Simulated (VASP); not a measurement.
A run of VASP 6.6.1:

INCAR

```
SYSTEM = Rh
ALGO = Normal
DIPOL = 0.5 0.5 0.625
EDIFF = 1E-6
ENCUT = 400
GGA = PE
GGA_COMPAT = .False.
IDIPOL = 3
ISIF = 2
ISMEAR = 1
LASPH = .True.
LCHARG = .True.
LDIPOL = .True.
LELF = .True.
LREAL = .False.
LVACPOTAV = .True.
LVHAR = .True.
LWAVE = .False.
NBANDS = 30
NELM = 120
NELMDL = -8
PREC = Accurate
SIGMA = 0.1
```

The input KPOINTS:

```
k-points
0
Gamma
  15 15 1
  0 0 0
```

POSCAR

```
Rh
1.0
    2.7197522748      0.0000000000      0.0000000000
   -1.3598761374      2.3553745620      0.0000000000
    0.0000000000      0.0000000000     33.1844205129
Rh
3
Direct
    0.3333333333      0.6666666667      0.5585839326
    0.0000000000      1.0000000000      0.6257529117
    0.6666666667      0.3333333333      0.6908647577
```

Potentials or basis: VASP PAW PBE potentials, release 64 (Rh_pv).

Launch:

```console
$ cat potpaw_PBE.64/Rh_pv/POTCAR > POTCAR
$ mpirun -np 1 vasp_std > vasp.out
```

Hardware: 1 thread of Intel Xeon 8481C (shared host).

Question: How long does it take, and how much memory?

Answer: Wall time 5 min on 1 thread of Intel Xeon 8481C, on a shared host, peak memory 0.29 GiB. Counts: scf iterations 30, k points 27.
